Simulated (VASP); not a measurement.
# SiO2 in VASP: further runs

The runs below take SiO2 through single point, with PBE.

Program: VASP 6.6.1. These are calculated values, not measurements. Logs are shortened: lines on timing, memory, paths and dates and some standing lists are left out, and cuts for length are marked.

## 1. The cell of the first run

The structure is monoclinic, space group C2 (No. 5). Conventional cell: a = 7.918 Å, b = 7.657 Å, c = 6.826 Å, α = 90.00°, β = 124.63°, γ = 90.00°. Within 2.2 Å of Si (site symmetry 1) lie 4 O at 1.63 to 1.65 Å. Within 2.2 Å of Si (site symmetry 1) lie 4 O at 1.63 to 1.65 Å. O (site symmetry 2) has 2 Si at 1.63 Å within 2.2 Å. Within 2.2 Å of O (site symmetry 1) lie 2 Si at 1.64 to 1.65 Å. Within 2.2 Å of O (site symmetry 1) lie 2 Si at 1.63 Å. Within 2.2 Å of O (site symmetry 1) lie 2 Si at 1.63 to 1.64 Å. O (site symmetry 2) has 2 Si at 1.65 Å within 2.2 Å.

## 2. Single point, PBE

The input, INCAR:

```
ALGO = Normal
EDIFF = 1E-6
ENCUT = 520
GGA = PE
ISIF = 2
ISMEAR = 0
LASPH = T
LCHARG = F
LREAL = F
LWAVE = F
NBANDS = 44
NELM = 60
PREC = Accurate
SIGMA = 0.1
```

The input, KPOINTS:

```
k-points
0
Gamma
  4 4 4
```

The input, POSCAR:

```
SiO2
1.0
    3.9590012462     -3.8283457865      0.0000000000
    3.9590012462      3.8283457865      0.0000000000
   -3.8788401923      0.0000000000      5.6170347553
Si O
4 8
Direct
    0.7529252602      0.6469150138      0.7441068475
    0.3530849862      0.2470747398      0.2558931525
    0.8591692997      0.9660898680      0.2519490004
    0.0339101320      0.1408307003      0.7480509996
    0.4730110245      0.5269889755      0.5000000000
    0.7399406958      0.6995200099      0.9945901897
    0.8397150708      0.9380577645      0.7622784561
    0.9481244686      0.4168044431      0.7186431136
    0.0619422355      0.1602849292      0.2377215439
    0.5831955569      0.0518755314      0.2813568864
    0.3004799901      0.2600593042      0.0054098103
    0.0572604593      0.9427395407      0.5000000000
```

Potentials or basis: VASP PAW PBE potentials, release 64 (Si, O).

Launch:

```
$ cat potpaw_PBE.64/Si/POTCAR potpaw_PBE.64/O/POTCAR > POTCAR
$ mpirun -np 1 vasp_std > vasp.out
```

OUTCAR:

```text
EDIFF = 1E-6
   ENCUT = 520
   GGA = PE
   ISIF = 2
   ISMEAR = 0
   LASPH = T
   LREAL = F
   NELM = 60
   PREC = Accurate

 ion  position               nearest neighbor table
   1  0.753  0.647  0.744-   7 1.63   5 1.63   8 1.63   6 1.65   3 2.98   2 3.02   4 3.15
   2  0.353  0.247  0.256-   9 1.63   5 1.63  10 1.63  11 1.65   4 2.98   1 3.02   3 3.15
   3  0.859  0.966  0.252-   9 1.63   6 1.64  10 1.64  12 1.65   4 2.84   1 2.98   2 3.15
   4  0.034  0.141  0.748-   7 1.63  11 1.64   8 1.64  12 1.65   3 2.84   2 2.98   1 3.15
   5  0.473  0.527  0.500-   1 1.63   2 1.63
   6  0.740  0.700  0.995-   3 1.64   1 1.65
   7  0.840  0.938  0.762-   4 1.63   1 1.63
   8  0.948  0.417  0.719-   1 1.63   4 1.64
   9  0.062  0.160  0.238-   3 1.63   2 1.63
  10  0.583  0.052  0.281-   2 1.63   3 1.64
  11  0.300  0.260  0.005-   4 1.64   2 1.65
  12  0.057  0.943  0.500-   3 1.65   4 1.65

  LATTYP: Found a base centered monoclinic cell.
 ALAT       =     7.9180024924
 B/A-ratio  =     0.9669978736
 C/A-ratio  =     0.8621065093
 COS(beta)  =    -0.5682315308

  Lattice vectors:

 A1 = (   3.9590012462,  -3.8283457865,   0.0000000000)
 A2 = (   3.9590012462,   3.8283457865,   0.0000000000)
 A3 = (  -3.8788401923,   0.0000000000,   5.6170347553)

Analysis of symmetry for initial positions (statically):
=====================================================================
 Subroutine PRICEL returns:
 Original cell was already a primitive cell.

 Routine SETGRP: Setting up the symmetry group for a
 base centered monoclinic supercell.

 Subroutine GETGRP returns: Found  2 space group operations
 (whereof  2 operations were pure point group operations)
 out of a pool of  4 trial point group operations.

The static configuration has the point symmetry C_2 .

Analysis of symmetry for dynamics (positions and initial velocities):
=====================================================================
 Subroutine PRICEL returns:
 Original cell was already a primitive cell.

 Routine SETGRP: Setting up the symmetry group for a
 base centered monoclinic supercell.

 Subroutine GETGRP returns: Found  2 space group operations
 (whereof  2 operations were pure point group operations)
 out of a pool of  4 trial point group operations.

The dynamic configuration has the point symmetry C_2 .

 Subroutine INISYM returns: Found  2 space group operations
 (whereof  2 operations are pure point group operations),
 and found     1 'primitive' translations

----------------------------------------------------------------------------------------

                                     Primitive cell

  volume of cell :     170.2683

  direct lattice vectors                    reciprocal lattice vectors
     3.959001246 -3.828345786  0.000000000     0.126294479 -0.130604712  0.087212582
     3.959001246  3.828345786  0.000000000     0.126294479  0.130604712  0.087212582
    -3.878840192  0.000000000  5.617034755     0.000000000  0.000000000  0.178029876

  length of vectors
     5.507260873  5.507260873  6.826161489     0.201528957  0.201528957  0.178029876

  position of ions in fractional coordinates (direct lattice)
     0.752925260  0.646915014  0.744106847
     0.353084986  0.247074740  0.255893153
     0.859169300  0.966089868  0.251949000
     0.033910132  0.140830700  0.748051000
     0.473011025  0.526988975  0.500000000
     0.739940696  0.699520010  0.994590190
     0.839715071  0.938057765  0.762278456
     0.948124469  0.416804443  0.718643114
     0.061942235  0.160284929  0.237721544
     0.583195557  0.051875531  0.281356886
     0.300479990  0.260059304  0.005409810
     0.057260459  0.942739541  0.500000000

  ion indices of the primitive-cell ions
   primitive index   ion index
                 1           1
                 2           2
                 3           3
                 4           4
                 5           5
                 6           6
                 7           7
                 8           8
                 9           9
                10          10
                11          11
                12          12

----------------------------------------------------------------------------------------

 KPOINTS: k-points

Automatic generation of k-mesh.
 Grid dimensions read from file:
 generate k-points for:    4    4    4

 Generating k-lattice:

  Cartesian coordinates                     Fractional coordinates (reciprocal lattice)
     0.031573620 -0.032651178  0.021803145     0.250000000  0.000000000 -0.000000000
     0.031573620  0.032651178  0.021803145     0.000000000  0.250000000 -0.000000000
     0.000000000  0.000000000  0.044507469     0.000000000  0.000000000  0.250000000

  Length of vectors
     0.050382239  0.050382239  0.044507469

  Shift w.r.t. Gamma in fractional coordinates (k-lattice)
     0.000000000  0.000000000  0.000000000

 Subroutine IBZKPT returns following result:
 ===========================================

 Found     24 irreducible k-points:

 Following reciprocal coordinates:
            Coordinates               Weight
  0.000000  0.000000  0.000000      1.000000
  0.250000  0.000000  0.000000      4.000000
  0.500000  0.000000  0.000000      2.000000
  0.250000  0.250000  0.000000      2.000000
  0.500000  0.250000  0.000000      4.000000
 -0.250000  0.250000  0.000000      2.000000
[... 16 lines left out ...]
 -0.250000  0.250000  0.500000      2.000000
  0.500000  0.500000  0.500000      1.000000
   k-points           NKPTS =     24   k-points in BZ     NKDIM =     24   number of bands    NBANDS=     44
   number of dos      NEDOS =    301   number of ions     NIONS =     12
   total plane-waves  NPLWV =  95256
   dimension x,y,z NGX =    42 NGY =   42 NGZ =   54
   dimension x,y,z NGXF=    84 NGYF=   84 NGZF=  108
   ions per type =               4   8
   NGX,Y,Z   is equivalent  to a cutoff of  12.68, 12.68, 13.15 a.u.
   NGXF,Y,Z  is equivalent  to a cutoff of  25.36, 25.36, 26.30 a.u.
 SYSTEM =  unknown system
   PREC   = accura    normal or accurate (medium, high low for compatibility)
   ISTART =      0    job   : 0-new  1-cont  2-samecut
   ICHARG =      2    charge: 1-file 2-atom 10-const
   ISPIN  =      1    spin polarized calculation?
   LNONCOLLINEAR =      F non collinear calculations
   LSORBIT =      F    spin-orbit coupling
   LASPH  =      T    aspherical Exc in radial PAW
   ENCUT  =  520.0 eV  38.22 Ry    6.18 a.u.  10.24 10.24 12.69*2*pi/ulx,y,z
   NELM   =     60;   NELMIN=  2; NELMDL= -5     # of ELM steps
   EDIFF  = 0.1E-05   stopping-criterion for ELM
   LREAL  =      F    real-space projection
   EDIFFG = 0.1E-04   stopping-criterion for IOM
   NSW    =      0    number of steps for IOM
   IBRION =     -1    ionic relax: 0-MD 1-quasi-New 2-CG
   NFREE  =      0    steps in history (QN), initial steepest desc. (CG)
   ISIF   =      2    stress and relaxation
   ISYM   =      2    0-nonsym 1-usesym 2-fastsym
   POTIM  = 0.5000    time-step for ionic-motion
   TEBEG  =    0.0;   TEEND  =   0.0 temperature during run
   PSTRESS=    0.0 pullay stress
   NELECT =      64.0000    total number of electrons
   NUPDOWN=      -1.0000    fix difference up-down
   EMIN   =  10.00;   EMAX   =-10.00  energy-range for DOS
   EFERMI =   0.00;   METHOD = LEGACY
   ISMEAR =     0;   SIGMA  =   0.10  broadening in eV -4-tet -1-fermi 0-gaus
   EFERMI_NEDOS =   21; number of points for ismear=-14 and -15
   IALGO  =     38    algorithm
   IMIX   =      4    mixing-type and parameters
     AMIX     =   0.40;   BMIX     =  1.00
     AMIX_MAG =   1.60;   BMIX_MAG =  1.00
  volume/ion in A,a.u.               =      14.19        95.75
  Fermi-wavevector in a.u.,A,eV,Ry     =   1.181472  2.232659 18.992055  1.395877
  Thomas-Fermi vector in A             =   2.317745
   LORBIT       =      0    0 simple, 1 ext, 2 COOP (PROOUT), +10 PAW based schemes
   GGA     = PE    functional components
   LHFCALC =     F    Hartree Fock is set to
   AEXX    =    0.0000 exact exchange contribution
   IVDW    =     0    specifies the selected vdW correction
   LEPSILON=     F    determine dielectric tensor
   LRPA    =     F    only Hartree local field effects (RPA)
 non-spin polarized calculation
 Gauss-broadening in eV      SIGMA  =   0.10
  energy-cutoff  :      520.00
  volume of cell :      170.27
 maximum number of plane-waves:      4596
 NGX is ok and might be reduce to    42
   NGX = 21   NGY = 21   NGZ = 25

 number of electron      64.0000004 magnetization

 Free energy of the ion-electron system (eV)
  ---------------------------------------------------
  ext. energy  EPLUGINS =         0.00000000
  ---------------------------------------------------
  free energy    TOTEN  =       -93.29503606 eV

  energy without entropy =      -93.29503606  energy(sigma->0) =      -93.29503606

 E-fermi :   0.8640     XC(G=0):  -8.5163

 val. band max:        0.4426672319   @ k =   0.0000   0.0000   0.0000
 cond. band min:       5.4374491140   @ k =   0.0000   0.0000   0.0000
 fundamental gap:      4.9947818821
 Fermi energy:         0.8639956075

 k-point     1 :       0.0000    0.0000    0.0000
  band No.  band energies     occupation
      1     -19.1426      2.00000
      2     -17.8299      2.00000
      3     -17.6149      2.00000
      4     -17.5636      2.00000
      5     -17.2848      2.00000
      6     -17.1914      2.00000
[... 36 lines left out ...]
     43      11.4768      0.00000
     44      11.6393      0.00000

 k-point     2 :       0.2500    0.0000    0.0000
  band No.  band energies     occupation
      1     -19.0296      2.00000
      2     -18.0713      2.00000
      3     -17.7946      2.00000
      4     -17.4633      2.00000
      5     -17.2140      2.00000
      6     -17.0991      2.00000
[... 1026 lines left out ...]
 k-point    24 :       0.5000    0.5000    0.5000
  band No.  band energies     occupation
      1     -18.6853      2.00000
      2     -18.2948      2.00000
      3     -18.1516      2.00000
      4     -17.4794      2.00000
      5     -17.1589      2.00000
      6     -17.0011      2.00000
[... 36 lines left out ...]
     43      11.0914      0.00000
     44      11.3476      0.00000

------------------------ aborting loop because EDIFF is reached ----------------------------------------

  FORCE on cell =-STRESS in cart. coord.  units (eV):
  Direction    XX          YY          ZZ          XY          YZ          ZX
  --------------------------------------------------------------------------------------
  -------------------------------------------------------------------------------------
  Total        0.4872580      0.0030235      0.0703017      0.0000000      0.0000000      0.0378400
  in kB        4.5849614      0.0284506      0.6615193      0.0000000      0.0000000      0.3560642
  external PRESSURE =       1.7583104 kB  Pullay stress =       0.0000000 kB

 VOLUME and BASIS-vectors are now :
 -----------------------------------------------------------------------------
  energy-cutoff  :      520.00
  volume of cell :      170.27
      direct lattice vectors                 reciprocal lattice vectors
     3.959001246 -3.828345786  0.000000000     0.126294479 -0.130604712  0.087212582
     3.959001246  3.828345786  0.000000000     0.126294479  0.130604712  0.087212582
    -3.878840192  0.000000000  5.617034755     0.000000000  0.000000000  0.178029876

 POSITION                                       TOTAL-FORCE (eV/Angst)
 -----------------------------------------------------------------------------------
      2.65570     -0.40584      4.17967        -0.028290      0.039169     -0.014080
      1.38346     -0.40584      1.43736         0.028290      0.039169      0.014080
      6.24893      0.40933      1.41521        -0.133518     -0.079742      0.047089
     -2.20977      0.40933      4.20183         0.133518     -0.079742     -0.047089
      2.01958      0.20665      2.80852        -0.000000     -0.020841      0.000000
      1.84097     -0.15474      5.58665        -0.004933     -0.013628     -0.040244
      4.08145      0.37649      4.28174        -0.121283      0.030623      0.041232
      2.61625     -2.03408      4.03664         0.004681      0.026066     -0.016642
     -0.04229      0.37649      1.33529         0.121283      0.030623     -0.041232
      1.42291     -2.03408      1.58039        -0.004681      0.026066      0.016642
      2.19819     -0.15474      0.03039         0.004933     -0.013628      0.040244
      2.01958      3.38992      2.80852        -0.000000      0.015866      0.000000
 -----------------------------------------------------------------------------------
    total drift:                                0.000000      0.000847     -0.000000

  FREE ENERGIE OF THE ION-ELECTRON SYSTEM (eV)
  ---------------------------------------------------
  free  energy   TOTEN  =       -93.2950360560 eV

  energy  without entropy=      -93.2950360560  energy(sigma->0) =      -93.29503606
```

Run time: 2 min. Hardware: 1 thread of AMD EPYC 9R45 (Zen 5), shared host; peak memory 0.31 GiB.

What came out:

| Property | Result |
| --- | --- |
| Free energy | -93.2950 eV |
| Pressure | 0.2 GPa |
| Largest force | 0.162 eV/Å |
| Band gap on the k mesh | 4.99 eV |

Forces in eV/Å, atoms in the order of the input:
```
Si  -0.028  0.039 -0.014
Si   0.028  0.039  0.014
Si  -0.134 -0.080  0.047
Si   0.134 -0.080 -0.047
O    0.000 -0.021  0.000
O   -0.005 -0.014 -0.040
O   -0.121  0.031  0.041
O    0.005  0.026 -0.017
O    0.121  0.031 -0.041
O   -0.005  0.026  0.017
O    0.005 -0.014  0.040
O    0.000  0.016  0.000
```

## 3. Single point, PBE

The input, INCAR:

```
SYSTEM = SiO2
  PREC = Accurate
  ENCUT = 520
  EDIFF = 1E-7
  ISMEAR = 0
  SIGMA = 0.1
  LREAL = .FALSE.
  LASPH = .TRUE.
  NELM = 60
  ALGO = Normal
  ISIF = 2
  LWAVE = .FALSE.
  LCHARG = .FALSE.
  GGA = PE
  NBANDS = 44
```

The input, KPOINTS:

```
regular mesh
0
G
  4 4 4
  0 0 0
```

The input, POSCAR:

```
SiO2
1.0
    5.5039890226     -0.0923826069     -0.0263347047
   -0.0922508324      5.5088391909      0.0300330906
   -2.7330621148     -2.6786110450      5.6156136325
Si O
4 8
Direct
    1.0084002795      0.3530849862      0.2558413204
    0.0967737005      0.7525053741      0.7440550155
    0.6068021661      0.0339101320      0.7479991675
    0.2865646948      0.8591278423      0.2520241914
    0.9724758427      0.4730768275      0.4998969224
    0.7449323729      0.3004799901      0.0053579783
    0.0770184815      0.0619422355      0.2376697119
    0.2290632219      0.5831955569      0.2813050544
    0.8237220837      0.8384694981      0.7633376787
    0.3008466414      0.9479003591      0.7180832547
    0.2957182837      0.7398649947      0.9944598872
    0.5576822315      0.0564422035      0.4999698175
```

Potentials or basis: VASP PAW PBE potentials, release 64 (Si, O).

Launch:

```
$ cat potpaw_PBE.64/Si/POTCAR potpaw_PBE.64/O/POTCAR > POTCAR
$ mpirun -np 1 vasp_std > vasp.out
```

It took 3.3 min on 1 thread of AMD EPYC 9R45 (Zen 5), shared host; peak memory 0.35 GiB.

The run converged. Its results:

| Item | Value |
| --- | --- |
| Free energy | -93.2962 eV |
| Pressure | 0.0 GPa |
| Largest force | 0.030 eV/Å |
| Band gap on the k mesh | 4.99 eV |

Forces in eV/Å, atoms in the order of the input:
```
Si  -0.012 -0.027  0.001
Si  -0.026 -0.014  0.000
Si  -0.010  0.014  0.023
Si   0.010 -0.010 -0.020
O    0.004  0.000  0.000
O    0.001  0.003  0.004
O   -0.002 -0.001 -0.010
O    0.004  0.009  0.005
O   -0.001 -0.001  0.004
O    0.009  0.006 -0.004
O    0.003  0.000 -0.003
O    0.019  0.021  0.000
```

Stress tensor (GPa, compression positive):
```
-0.12 -0.04 -0.06
-0.04 -0.10  0.03
-0.06  0.03  0.12
```

Levels at points of the mesh, in eV from the valence-band top:
| k point | band 30 | band 31 | band 32 | band 33 | band 34 | band 35 |
| --- | --- | --- | --- | --- | --- | --- |
| (0.00, 0.00, 0.00) | -0.61 | -0.19 | 0.00 | 4.99 | 7.68 | 7.89 |
| (0.50, 0.00, 0.00) | -0.45 | -0.40 | -0.36 | 6.77 | 7.33 | 8.01 |
| (0.00, 0.50, 0.00) | -0.47 | -0.32 | -0.17 | 6.70 | 7.42 | 8.07 |
| (0.50, 0.50, 0.00) | -0.88 | -0.38 | -0.10 | 6.98 | 8.26 | 8.29 |
| (0.00, 0.00, 0.50) | -0.53 | -0.38 | -0.34 | 6.67 | 6.74 | 8.09 |
| (0.50, 0.00, 0.50) | -0.47 | -0.32 | -0.17 | 6.71 | 7.42 | 8.07 |
| (0.00, 0.50, 0.50) | -0.46 | -0.40 | -0.37 | 6.77 | 7.33 | 8.01 |
| (0.50, 0.50, 0.50) | -0.94 | -0.35 | -0.01 | 7.10 | 8.45 | 8.58 |
